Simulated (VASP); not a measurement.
# Se (Cmce) in VASP: a series of runs, part 2 of 2

VASP 6.6.1. Earlier steps stand in the parts before.

### Step 3. Relaxation of cell and atoms, PBEsol

The input, INCAR:

```
  PREC = Accurate
  ENCUT = 600
  EDIFF = 1E-6
  ISMEAR = 0
  SIGMA = 0.1
  LREAL = False
  LASPH = True
  NELM = 80
  ALGO = Normal
  ISIF = 3
  LWAVE = False
  LCHARG = False
  GGA = PS
  IBRION = 2
  NSW = 90
  EDIFFG = -0.04
```

The input, KPOINTS:

```
Automatic mesh
0
Gamma
  6 6 2
```

The input, POSCAR:

```
Se
1.0
    3.1434027195     -2.0775487305      0.0000000000
    3.1434027195      2.0775487305      0.0000000000
    0.0000000000      0.0000000000      8.4748390342
Se
4
Direct
    0.8500000000      0.1500000000      0.1170000000
    0.6500000000      0.3500000000      0.6170000000
    0.1500000000      0.8500000000      0.8830000000
    0.3500000000      0.6500000000      0.3830000000
```

Potentials or basis: VASP PAW PBE potentials, release 64 (Se).

Command:

```sh
$ cat potpaw_PBE.64/Se/POTCAR > POTCAR
$ mpirun -np 1 vasp_std > vasp.out
```

OUTCAR:

```text
PREC = Accurate
   ENCUT = 600
   EDIFF = 1E-6
   ISMEAR = 0
   LREAL = False
   LASPH = True
   NELM = 80
   ISIF = 3
   GGA = PS
   IBRION = 2
   NSW = 90
   EDIFFG = -0.04

 ion  position               nearest neighbor table
   1  0.850  0.150  0.117-   3 2.34
   2  0.650  0.350  0.617-   4 2.34
   3  0.150  0.850  0.883-   1 2.34
   4  0.350  0.650  0.383-   2 2.34

  LATTYP: Found a base centered orthorhombic cell.
 ALAT       =     4.1550974610
 B/A-ratio  =     1.5130344109
 C/A-ratio  =     2.0396246090

  Lattice vectors:

 A1 = (  -3.1434027195,  -2.0775487305,   0.0000000000)
 A2 = (   3.1434027195,  -2.0775487305,   0.0000000000)
 A3 = (   0.0000000000,   0.0000000000,   8.4748390342)

Analysis of symmetry for initial positions (statically):
=====================================================================
 Subroutine PRICEL returns:
 Original cell was already a primitive cell.

 Routine SETGRP: Setting up the symmetry group for a
 base centered orthorhombic supercell.

 Subroutine GETGRP returns: Found  8 space group operations
 (whereof  4 operations were pure point group operations)
 out of a pool of  8 trial point group operations.

The static configuration has the point symmetry C_2h.
 The point group associated with its full space group is D_2h.

Analysis of symmetry for dynamics (positions and initial velocities):
[... 272 lines left out ...]
  ---------------------------------------------------
  free  energy   TOTEN  =       -13.6555290486 eV

  energy  without entropy=      -13.6380888528  energy(sigma->0) =      -13.64680895

 E-fermi :   4.0094     XC(G=0): -10.0013

 val. band max:        4.0074752208   @ k =   0.0000   0.0000   0.0000
 cond. band min:       4.0171413999   @ k =   0.3333   0.3333   0.0000
 fundamental gap:      0.0096661791
 Fermi energy:         4.0093540463

 k-point     1 :       0.0000    0.0000    0.0000
  band No.  band energies     occupation
      1     -12.3429      2.00000
      2     -10.2638      2.00000
      3      -9.9695      2.00000
      4      -5.1857      2.00000
      5      -1.8995      2.00000
      6       1.0828      2.00000
[... 435 lines left out ...]
      5      -1.2306      2.00000
      6      -1.2306      2.00000
[... 8 lines left out ...]
     15       8.9290      0.00000
     16       8.9290      0.00000

 [... further k-points ...]

[... ionic steps 4 to 38 ...]

--------------------------------------- Ionic step       39  -------------------------------------------

 number of electron      23.9999999 magnetization

------------------------ aborting loop because EDIFF is reached ----------------------------------------
[... 71 lines left out ...]
--------------------------------------- Ionic step       41  -------------------------------------------

 number of electron      23.9999999 magnetization

 Free energy of the ion-electron system (eV)
  ---------------------------------------------------
  ext. energy  EPLUGINS =         0.00000000
  ---------------------------------------------------
  free energy    TOTEN  =       -14.82228297 eV

  energy without entropy =      -14.81485926  energy(sigma->0) =      -14.81857111

 E-fermi :   2.9515     XC(G=0):  -9.4214

 val. band max:        2.9066055114   @ k =   0.5000   0.1667   0.0000
 cond. band min:       3.0686626208   @ k =   0.3333   0.3333   0.5000
 fundamental gap:      0.1620571094
 Fermi energy:         2.9514972373

 k-point     1 :       0.0000    0.0000    0.0000
  band No.  band energies     occupation
      1     -12.8305      2.00000
      2     -10.4602      2.00000
      3     -10.4408      2.00000
      4      -6.1762      2.00000
      5      -1.3788      2.00000
      6      -1.2326      2.00000
[... 478 lines left out ...]
  FREE ENERGIE OF THE ION-ELECTRON SYSTEM (eV)
  ---------------------------------------------------
  free  energy   TOTEN  =       -14.8222829677 eV

  energy  without entropy=      -14.8148592574  energy(sigma->0) =      -14.81857111

 reached required accuracy - stopping structural energy minimisation
```

CONTCAR:

```text
Se
   1.00000000000000
     3.7003947653173488   -1.8703065732655497   -0.0000000000000000
     3.7003947653173488    1.8703065732655497    0.0000000000000000
     0.0000000000000000    0.0000000000000000    7.2770247701358723
  Se
     4
Direct
     0.7502614110232328    0.2497385889767670    0.1251551970697614
     0.7497385889767672    0.2502614110232330    0.6251551970697615
     0.2497385889767670    0.7502614110232328    0.8748448029302385
     0.2502614110232330    0.7497385889767672    0.3748448029302386

  0.00000000E+00  0.00000000E+00  0.00000000E+00
  0.00000000E+00  0.00000000E+00  0.00000000E+00
  0.00000000E+00  0.00000000E+00  0.00000000E+00
  0.00000000E+00  0.00000000E+00  0.00000000E+00
```

Wall time 18 min (1 thread of Intel Xeon Platinum 8259CL at 2.50GHz (Skylake/Cascade Lake), shared host); peak memory 0.28 GiB.

What came out:

```yaml
Free_energy: -14.8223 eV
Relaxed_volume: 25.18 Å³/atom
Relaxed_cell: a = 4.146 Å, b = 4.146 Å, c = 7.277 Å, α = 90.00°, β = 90.00°, γ = 53.63°
Space_group_after_relaxing_to_0.1_Å: Fmmm (No. 69)
Energy_gained_by_relaxing: 343.7 meV/atom
Ionic_steps: 41
Pressure_after_relaxing: 0.0 GPa
Largest_force_after_relaxing: 0.011 eV/Å
Band_gap_on_the_k_mesh: zero (bands 12 and 13 overlap by 2.18 eV)
```

Forces on the atoms (eV/Å):
```
Se   0.000  0.007 -0.009
Se   0.000 -0.007 -0.009
Se   0.000 -0.007  0.009
Se   0.000  0.007  0.009
```

Stress tensor (GPa, compression positive):
```
 0.10  0.00  0.00
 0.00  0.02  0.00
 0.00  0.00 -0.16
```

The path:
| step | energy change (eV) | largest force (eV/Å) | pressure (GPa) | volume (Å³) |
| --- | --- | --- | --- | --- |
| 1 | 0.0000 | 0.7380 | -5.66 | 110.69 |
| 3 | -0.2079 | 0.4705 | -1.11 | 103.31 |
| 5 | -0.2609 | 0.3507 | -0.77 | 99.94 |
| 7 | -0.3141 | 0.2305 | 0.99 | 91.96 |
| 9 | -0.3218 | 0.0994 | -0.21 | 92.66 |
| 11 | -0.3999 | 0.4020 | -0.20 | 92.34 |
| 13 | -0.6010 | 0.8533 | 6.16 | 89.17 |
| 15 | -0.6546 | 0.9490 | 4.32 | 90.02 |
| 17 | -0.6522 | 0.9372 | 4.60 | 89.90 |
| 19 | -0.6556 | 0.9219 | 4.72 | 89.93 |
| 21 | -0.6564 | 0.8572 | 5.27 | 90.02 |
| 23 | -0.6624 | 0.8814 | 4.99 | 90.03 |
| 25 | -0.6966 | 0.8498 | 4.62 | 90.48 |
| 27 | -0.8203 | 0.7175 | 3.25 | 92.29 |
| 29 | -1.1027 | 0.2707 | -1.35 | 99.71 |
| 31 | -1.1285 | 0.1409 | -2.92 | 103.23 |
| 33 | -1.3080 | 0.3020 | -1.17 | 102.93 |
| 35 | -1.3330 | 0.3280 | -0.33 | 102.28 |
| 37 | -1.3356 | 0.2531 | 2.53 | 97.80 |
| 39 | -1.3737 | 0.0152 | -0.36 | 101.03 |
| 41 | -1.3747 | 0.0114 | -0.01 | 100.73 |

Final structure:
```yaml
crystal:
  lattice:
    - [3.70039, -1.87031, 0.00000]
    - [3.70039, 1.87031, 0.00000]
    - [0.00000, 0.00000, 7.27702]
  atoms:
    - { symbol: Se, position: [0.75026, 0.24974, 0.12516] }
    - { symbol: Se, position: [0.74974, 0.25026, 0.62516] }
    - { symbol: Se, position: [0.24974, 0.75026, 0.87484] }
    - { symbol: Se, position: [0.25026, 0.74974, 0.37484] }
```

Levels at points of the mesh, in eV from the Fermi level:
| k point | band 9 | band 10 | band 11 | band 12 | band 13 | band 14 | band 15 | band 16 |
| --- | --- | --- | --- | --- | --- | --- | --- | --- |
| (0.00, 0.00, 0.00) | -1.55 | -0.85 | -0.84 | -0.67 | -0.66 | 1.32 | 4.10 | 4.10 |
| (0.50, 0.00, 0.00) | -1.44 | -1.44 | -1.11 | -1.11 | -0.58 | -0.58 | 5.21 | 5.21 |
| (0.50, 0.50, 0.00) | -2.69 | -1.82 | -1.79 | -1.06 | -1.05 | 1.46 | 3.99 | 4.14 |
| (0.00, 0.00, 0.50) | -2.04 | -2.04 | 0.79 | 0.79 | 1.67 | 1.67 | 2.10 | 2.10 |
| (0.50, 0.00, 0.50) | -1.53 | -1.53 | -1.53 | -1.53 | 3.66 | 3.66 | 3.66 | 3.66 |
| (0.50, 0.50, 0.50) | -3.09 | -3.09 | -0.14 | -0.14 | 1.44 | 1.44 | 1.87 | 1.87 |

Caveat: the k points lie up to 0.43 Å⁻¹ apart in the final cell, too coarse for converged energies and pressures of a metal; this functional lacks dispersion, which holds the molecules together, so the pressure and a relaxed volume are unreliable; the PAW data sets were made with another functional, which shifts forces and pressure a little.

The gap in the log of VASP goes by the Fermi energy; the results here count the filled bands.